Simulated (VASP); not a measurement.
# SnO in VASP: a series of runs

Runs on SnO. Level: PBE+D3(BJ). Tasks: single point.

Program: VASP 6.6.1. These are calculated values, not measurements. Logs are shortened: lines on timing, memory, paths and dates and some standing lists are left out, and cuts for length are marked.

### 1 The cell of the first run

The cell holds a slab with vacuum, 8 atoms: a = 3.933 Å, b = 3.378 Å, c = 22.829 Å, α = 90.00°, β = 90.00°, γ = 90.00°.

### 2 Single point, PBE+D3(BJ) (layers slid over each other, then relaxed in part)

Contents of INCAR:

```
SYSTEM = SnO
PREC     = Accurate       ! precision mode
ENCUT    = 520            ! plane-wave cutoff, eV
EDIFF    = 1E-6           ! SCF threshold, eV
ISMEAR   = 0              ! smearing method
SIGMA    = 0.05           ! smearing width, eV
LREAL    = .False.        ! projectors in reciprocal space
LASPH    = .True.         ! aspherical terms in the spheres
NELM     = 120            ! most SCF steps
ALGO     = Normal         ! electronic algorithm
ISIF     = 2              ! what is computed and relaxed
LWAVE    = .False.        ! write WAVECAR
LCHARG   = .True.         ! write CHGCAR
LDIPOL   = .True.       
IDIPOL   = 3            
DIPOL    = 0.5 0.5 0.403
GGA      = PE             ! functional
IVDW     = 12             ! dispersion correction
LELF     = .True.         ! ELF
LVHAR    = .True.       
LVACPOTAV= .True.       
NBANDS   = 50             ! bands
GGA_COMPAT= .False.      
NELMDL   = -8
```

Contents of KPOINTS:

```
Automatic mesh
0
Gamma
  7 8 1
  0 0 0
```

Contents of POSCAR:

```
SnO
1.0
    3.9330717442      0.0000000000      0.0000000000
    0.0000000000      3.3775830000      0.0000000000
    0.0000000000      0.0000000000     22.8292126120
Sn O
4 4
Direct
    0.1286298815      0.2500000000      0.3137810640
    0.6286298815      0.7500000000      0.1971158654
    1.4619632148      0.9166666667      0.6095981558
    0.9619632148      0.4166666667      0.4929318778
    0.4313701185      0.7500000000      0.2848322798
   -0.0686298815      0.2500000000      0.2260963218
    1.1592229778      0.4166666667      0.5806203523
    1.6592229778      0.9166666667      0.5218767084
```

Potentials or basis: VASP PAW PBE potentials, release 64 (Sn_d, O).

Started as:

```
cat potpaw_PBE.64/Sn_d/POTCAR potpaw_PBE.64/O/POTCAR > POTCAR
mpirun -np 1 vasp_std > vasp.out
```

OUTCAR:

```text
SYSTEM = SnO
   PREC = Accurate
   ENCUT = 520
   EDIFF = 1E-6
   ISMEAR = 0
   LREAL = .False.
   LASPH = .True.
   NELM = 120
   ISIF = 2
   GGA = PE
   IVDW = 12
   NELMDL = -8
 IVDW          = 12

 ion  position               nearest neighbor table
   1  0.129  0.250  0.314-   6 2.15   5 2.17   5 2.17   2 3.72   2 3.72   2 3.72   2 3.72
   2  0.629  0.750  0.197-   5 2.15   6 2.17   6 2.17   1 3.72   1 3.72   1 3.72   1 3.72
   3  0.462  0.917  0.610-   8 2.15   7 2.17   7 2.17   4 3.72   4 3.72   4 3.72   4 3.72
   4  0.962  0.417  0.493-   7 2.15   8 2.17   8 2.17   3 3.72   3 3.72   3 3.72   3 3.72
   5  0.431  0.750  0.285-   2 2.15   1 2.17   1 2.17
   6  0.931  0.250  0.226-   1 2.15   2 2.17   2 2.17
   7  0.159  0.417  0.581-   4 2.15   3 2.17   3 2.17
   8  0.659  0.917  0.522-   3 2.15   4 2.17   4 2.17

  LATTYP: Found a simple orthorhombic cell.
 ALAT       =     3.3775830000
 B/A-ratio  =     1.1644633882
 C/A-ratio  =     6.7590382270

  Lattice vectors:

 A1 = (   0.0000000000,  -3.3775830000,   0.0000000000)
 A2 = (   3.9330717442,   0.0000000000,   0.0000000000)
 A3 = (   0.0000000000,   0.0000000000,  22.8292126120)

Analysis of symmetry for initial positions (statically):
=====================================================================
 Subroutine PRICEL returns:
 Original cell was already a primitive cell.

 Routine SETGRP: Setting up the symmetry group for a
 simple orthorhombic supercell.

 Subroutine GETGRP returns: Found  2 space group operations
 (whereof  1 operations were pure point group operations)
 out of a pool of  8 trial point group operations.

The static configuration has the point symmetry C_1 .
 The point group associated with its full space group is S_2 .

Analysis of symmetry for dynamics (positions and initial velocities):
=====================================================================
 Subroutine PRICEL returns:
 Original cell was already a primitive cell.

 Routine SETGRP: Setting up the symmetry group for a
 simple orthorhombic supercell.

 Subroutine GETGRP returns: Found  2 space group operations
 (whereof  1 operations were pure point group operations)
 out of a pool of  8 trial point group operations.

The dynamic configuration has the point symmetry C_1 .
 The point group associated with its full space group is S_2 .

 Subroutine INISYM returns: Found  2 space group operations
 (whereof  1 operations are pure point group operations),
 and found     1 'primitive' translations

----------------------------------------------------------------------------------------

                                     Primitive cell

  volume of cell :     303.2696

  direct lattice vectors                    reciprocal lattice vectors
     3.933071744  0.000000000  0.000000000     0.254254197  0.000000000  0.000000000
     0.000000000  3.377583000  0.000000000     0.000000000  0.296069704  0.000000000
     0.000000000  0.000000000 22.829212612     0.000000000  0.000000000  0.043803526

  length of vectors
     3.933071744  3.377583000 22.829212612     0.254254197  0.296069704  0.043803526

  position of ions in fractional coordinates (direct lattice)
     0.128629881  0.250000000  0.313781064
     0.628629881  0.750000000  0.197115865
     0.461963215  0.916666667  0.609598156
     0.961963215  0.416666667  0.492931878
     0.431370118  0.750000000  0.284832280
     0.931370118  0.250000000  0.226096322
     0.159222978  0.416666667  0.580620352
     0.659222978  0.916666667  0.521876708

  ion indices of the primitive-cell ions
   primitive index   ion index
                 1           1
                 2           2
                 3           3
                 4           4
                 5           5
                 6           6
                 7           7
                 8           8

----------------------------------------------------------------------------------------

 KPOINTS: Automatic mesh

Automatic generation of k-mesh.
 Grid dimensions read from file:
 generate k-points for:    7    8    1

 Generating k-lattice:

  Cartesian coordinates                     Fractional coordinates (reciprocal lattice)
     0.036322028  0.000000000  0.000000000     0.142857143  0.000000000  0.000000000
     0.000000000  0.037008713  0.000000000     0.000000000  0.125000000  0.000000000
     0.000000000  0.000000000  0.043803526     0.000000000  0.000000000  1.000000000

  Length of vectors
     0.036322028  0.037008713  0.043803526

  Shift w.r.t. Gamma in fractional coordinates (k-lattice)
     0.000000000  0.000000000  0.000000000

 Subroutine IBZKPT returns following result:
 ===========================================

 Found     29 irreducible k-points:

 Following reciprocal coordinates:
            Coordinates               Weight
  0.000000  0.000000  0.000000      1.000000
  0.142857  0.000000  0.000000      2.000000
  0.285714  0.000000  0.000000      2.000000
  0.428571  0.000000  0.000000      2.000000
  0.000000  0.125000  0.000000      2.000000
  0.142857  0.125000  0.000000      2.000000
[... 16 lines left out ...]
 -0.285714  0.375000  0.000000      2.000000
  0.428571  0.375000  0.000000      2.000000
 [... further k-points ...]
   k-points           NKPTS =     29   k-points in BZ     NKDIM =     29   number of bands    NBANDS=     50
   number of dos      NEDOS =    301   number of ions     NIONS =      8
   total plane-waves  NPLWV = 151200
   dimension x,y,z NGX =    30 NGY =   28 NGZ =  180
   dimension x,y,z NGXF=    60 NGYF=   56 NGZF=  360
   ions per type =               4   4
   NGX,Y,Z   is equivalent  to a cutoff of  12.68, 13.78, 13.11 a.u.
   NGXF,Y,Z  is equivalent  to a cutoff of  25.36, 27.56, 26.22 a.u.
 SYSTEM =  SnO
   PREC   = accura    normal or accurate (medium, high low for compatibility)
   ISTART =      0    job   : 0-new  1-cont  2-samecut
   ICHARG =      2    charge: 1-file 2-atom 10-const
   ISPIN  =      1    spin polarized calculation?
   LNONCOLLINEAR =      F non collinear calculations
   LSORBIT =      F    spin-orbit coupling
   LASPH  =      T    aspherical Exc in radial PAW
   ENCUT  =  520.0 eV  38.22 Ry    6.18 a.u.   7.31  6.28 42.45*2*pi/ulx,y,z
   NELM   =    120;   NELMIN=  2; NELMDL= -8     # of ELM steps
   EDIFF  = 0.1E-05   stopping-criterion for ELM
   LREAL  =      F    real-space projection
   EDIFFG = 0.1E-04   stopping-criterion for IOM
   NSW    =      0    number of steps for IOM
   IBRION =     -1    ionic relax: 0-MD 1-quasi-New 2-CG
   NFREE  =      0    steps in history (QN), initial steepest desc. (CG)
   ISIF   =      2    stress and relaxation
   ISYM   =      2    0-nonsym 1-usesym 2-fastsym
   POTIM  = 0.5000    time-step for ionic-motion
   TEBEG  =    0.0;   TEEND  =   0.0 temperature during run
   PSTRESS=    0.0 pullay stress
   NELECT =      80.0000    total number of electrons
   NUPDOWN=      -1.0000    fix difference up-down
   EMIN   =  10.00;   EMAX   =-10.00  energy-range for DOS
   EFERMI =   0.00;   METHOD = LEGACY
   ISMEAR =     0;   SIGMA  =   0.05  broadening in eV -4-tet -1-fermi 0-gaus
   EFERMI_NEDOS =   21; number of points for ismear=-14 and -15
   IALGO  =     38    algorithm
   IMIX   =      4    mixing-type and parameters
     AMIX     =   0.40;   BMIX     =  1.00
     AMIX_MAG =   1.60;   BMIX_MAG =  1.00
  volume/ion in A,a.u.               =      37.91       255.82
  Fermi-wavevector in a.u.,A,eV,Ry     =   1.049934  1.984087 14.998529  1.102361
  Thomas-Fermi vector in A             =   2.184916
   LORBIT       =      0    0 simple, 1 ext, 2 COOP (PROOUT), +10 PAW based schemes
   GGA     = PE    functional components
   LHFCALC =     F    Hartree Fock is set to
   AEXX    =    0.0000 exact exchange contribution
   IVDW    =    12    specifies the selected vdW correction
   LEPSILON=     F    determine dielectric tensor
   LRPA    =     F    only Hartree local field effects (RPA)
 non-spin polarized calculation
 Gauss-broadening in eV      SIGMA  =   0.05
  energy-cutoff  :      520.00
  volume of cell :      303.27
 maximum number of plane-waves:      8215
 NGX is ok and might be reduce to    30
   NGX = 15   NGY = 13   NGZ = 85

 dipolmoment           0.000000      0.000000      0.000069 electrons x Angstroem

 number of electron      80.0000008 magnetization

 dipolmoment           0.000000      0.000000     -0.000140 electrons x Angstroem

 Free energy of the ion-electron system (eV)
  ---------------------------------------------------
  ext. energy  EPLUGINS =         0.00000000
  ---------------------------------------------------
  free energy    TOTEN  =       -44.74409938 eV

  energy without entropy =      -44.74409938  energy(sigma->0) =      -44.74409938

 E-fermi :   0.1513     XC(G=0):  -5.5830

 val. band max:       -0.0613712910   @ k =   0.2857   0.3750   0.0000
 cond. band min:       2.0158539458   @ k =   0.4286   0.0000   0.0000
 fundamental gap:      2.0772252367
 Fermi energy:         0.1512937380

 k-point     1 :       0.0000    0.0000    0.0000
  band No.  band energies     occupation
      1     -20.8138      2.00000
      2     -20.8120      2.00000
      3     -20.5058      2.00000
      4     -20.5045      2.00000
      5     -20.4412      2.00000
      6     -20.4398      2.00000
[... 42 lines left out ...]
     49       5.8667      0.00000
     50       6.2437      0.00000

 k-point     2 :       0.1429    0.0000    0.0000
  band No.  band energies     occupation
      1     -20.8032      2.00000
      2     -20.8014      2.00000
      3     -20.5218      2.00000
      4     -20.5204      2.00000
      5     -20.4345      2.00000
      6     -20.4331      2.00000
[... 42 lines left out ...]
     49       6.0904      0.00000
     50       6.3368      0.00000

 k-point     3 :       0.2857    0.0000    0.0000
  band No.  band energies     occupation
      1     -20.7712      2.00000
      2     -20.7694      2.00000
      3     -20.5742      2.00000
      4     -20.5726      2.00000
      5     -20.4191      2.00000
      6     -20.4176      2.00000
[... 42 lines left out ...]
     49       6.2765      0.00000
     50       6.6600      0.00000

 k-point     4 :       0.4286    0.0000    0.0000
  band No.  band energies     occupation
      1     -20.7183      2.00000
      2     -20.7166      2.00000
      3     -20.6482      2.00000
      4     -20.6466      2.00000
      5     -20.4059      2.00000
      6     -20.4044      2.00000
[... 999 lines left out ...]
 k-point    23 :      -0.2857    0.3750    0.0000
  band No.  band energies     occupation
      1     -20.8036      2.00000
      2     -20.8019      2.00000
      3     -20.7439      2.00000
      4     -20.7424      2.00000
      5     -20.4050      2.00000
      6     -20.4035      2.00000
[... 42 lines left out ...]
     49       5.9287      0.00000
     50       6.2992      0.00000

 k-point    24 :       0.4286    0.3750    0.0000
  band No.  band energies     occupation
      1     -20.7984      2.00000
      2     -20.7968      2.00000
      3     -20.7766      2.00000
      4     -20.7751      2.00000
      5     -20.4105      2.00000
      6     -20.4090      2.00000
[... 42 lines left out ...]
     49       6.2290      0.00000
     50       6.5579      0.00000

 [... further k-points ...]

------------------------ aborting loop because EDIFF is reached ----------------------------------------

 Edisp (eV)   -1.32690

 E8    (eV) :    -0.5890

  FORCE on cell =-STRESS in cart. coord.  units (eV):
  Direction    XX          YY          ZZ          XY          YZ          ZX
  --------------------------------------------------------------------------------------
  -------------------------------------------------------------------------------------
  Total       0.13179     0.18326     0.24764    -0.05560     0.14993    -0.02508
  in kB       0.69623     0.96817     1.30827    -0.29376     0.79209    -0.13249
  external pressure =        0.99 kB  Pullay stress =        0.00 kB

 VOLUME and BASIS-vectors are now :
 -----------------------------------------------------------------------------
  energy-cutoff  :      520.00
  volume of cell :      303.27
      direct lattice vectors                 reciprocal lattice vectors
     3.933071744  0.000000000  0.000000000     0.254254197  0.000000000  0.000000000
     0.000000000  3.377583000  0.000000000     0.000000000  0.296069704  0.000000000
     0.000000000  0.000000000 22.829212612     0.000000000  0.000000000  0.043803526

 POSITION                                       TOTAL-FORCE (eV/Angst)
 -----------------------------------------------------------------------------------
      0.50591      0.84440      7.16337        -0.053162     -0.019405      0.076469
      2.47245      2.53319      4.50000        -0.039001     -0.002136     -0.076014
      1.81693      3.09612     13.91665         0.039001      0.002136      0.076014
      3.78347      1.40733     11.25325         0.053162      0.019405     -0.076469
      1.69661      2.53319      6.50250         0.064153     -0.014446     -0.000166
      3.66315      0.84440      5.16160         0.032477      0.003459      0.000275
      0.62624      1.40733     13.25511        -0.032477     -0.003459     -0.000275
      2.59277      3.09612     11.91403        -0.064153      0.014446      0.000166
 -----------------------------------------------------------------------------------
    total drift:                                0.026160      0.000100     -0.018380

  FREE ENERGIE OF THE ION-ELECTRON SYSTEM (eV)
  ---------------------------------------------------
  free  energy   TOTEN  =       -46.0710002032 eV

  energy  without entropy=      -46.0710002032  energy(sigma->0) =      -46.07100020

 vacuum level on the upper side and lower side of the slab         5.128         5.130
```

Wall time 24 min (1 thread of Intel Xeon 8259CL, shared host); peak memory 0.61 GiB.

Results:

| Item | Value |
| --- | --- |
| Free energy | -46.0710 eV |
| Largest force | 0.095 eV/Å |
| Band gap on the k mesh | 2.08 eV (least direct gap 2.22 eV) |
| Dispersion energy per atom | -0.166 eV |

Forces on the atoms (eV/Å):
```
Sn  -0.053 -0.019  0.076
Sn  -0.039 -0.002 -0.076
Sn   0.039  0.002  0.076
Sn   0.053  0.019 -0.076
O    0.064 -0.014  0.000
O    0.032  0.003  0.000
O   -0.032 -0.003  0.000
O   -0.064  0.014  0.000
```

Levels at points of the mesh, in eV from the valence-band top:
| k point | band 37 | band 38 | band 39 | band 40 | band 41 | band 42 | band 43 | band 44 |
| --- | --- | --- | --- | --- | --- | --- | --- | --- |
| (0.00, 0.00, 0.00) | -1.61 | -1.54 | -0.68 | -0.17 | 3.18 | 3.44 | 3.45 | 4.28 |
| (0.00, 0.50, 0.00) | -0.94 | -0.48 | -0.48 | -0.11 | 2.11 | 2.43 | 2.46 | 2.74 |

Caveat: the cell differs from its parent crystal (layers slid over each other, then relaxed in part); spin-orbit coupling is left out, which moves the levels of the heavy elements.

### 3 Single point, PBE+D3(BJ)

Contents of INCAR:

```
PREC = Accurate
ENCUT = 520
EDIFF = 1E-6
ISMEAR = 0
SIGMA = 0.05
LREAL = F
LASPH = T
NELM = 120
ALGO = Normal
ISIF = 2
LWAVE = F
LCHARG = T
LDIPOL = T
IDIPOL = 3
DIPOL = 0.5 0.5 0.386
GGA = PE
IVDW = 12
LELF = T
LVHAR = T
LVACPOTAV = T
NBANDS = 50
GGA_COMPAT = F
NELMDL = -8
```

Contents of KPOINTS:

```
Automatic mesh
0
Gamma
  7 8 1
  0.5 0.5 0
```

Contents of POSCAR:

```
SnO
1.0
    3.9330717442      0.0000000000      0.0000000000
    0.0000000000      3.3775830000      0.0000000000
    0.0000000000      0.0000000000     22.8292126120
Sn O
4 4
Direct
    0.1286298815      0.2500000000      0.3137636075
    0.6286298815      0.7500000000      0.1971158654
    0.9619632148      0.9166666667      0.5756794656
    0.4619632148      0.4166666667      0.4590351683
    0.4313701185      0.7500000000      0.2848922256
   -0.0686298815      0.2500000000      0.2259181826
    0.6592229778      0.4166666667      0.5468795059
    1.1592229778      0.9166666667      0.4879053393
```

Potentials or basis: VASP PAW PBE potentials, release 64 (Sn_d, O).

Started as:

```
cat potpaw_PBE.64/Sn_d/POTCAR potpaw_PBE.64/O/POTCAR > POTCAR
mpirun -np 1 vasp_std > vasp.out
```

Run time: 22 min. Hardware: 1 thread of Intel Xeon 8259CL, shared host; peak memory 0.61 GiB.

Results (log left out):

| Property | Result |
| --- | --- |
| Free energy | -46.1712 eV |
| Largest force | 0.126 eV/Å |
| Band gap on the k mesh | 1.72 eV |
| Dispersion energy per atom | -0.177 eV |

Forces in eV/Å, atoms in the order of the input:
```
Sn  -0.093 -0.038  0.076
Sn  -0.050 -0.006 -0.075
Sn   0.050  0.006  0.075
Sn   0.093  0.038 -0.076
O    0.046 -0.005  0.000
O    0.037  0.015  0.000
O   -0.037 -0.015  0.000
O   -0.046  0.005  0.000
```

Levels at points of the mesh, in eV from the valence-band top:
| k point | band 38 | band 39 | band 40 | band 41 | band 42 | band 43 |
| --- | --- | --- | --- | --- | --- | --- |
| (0.07, 0.06, 0.00) | -1.69 | -0.99 | -0.25 | 3.02 | 3.23 | 3.29 |

Caveat: spin-orbit coupling is left out, which moves the levels of the heavy elements.
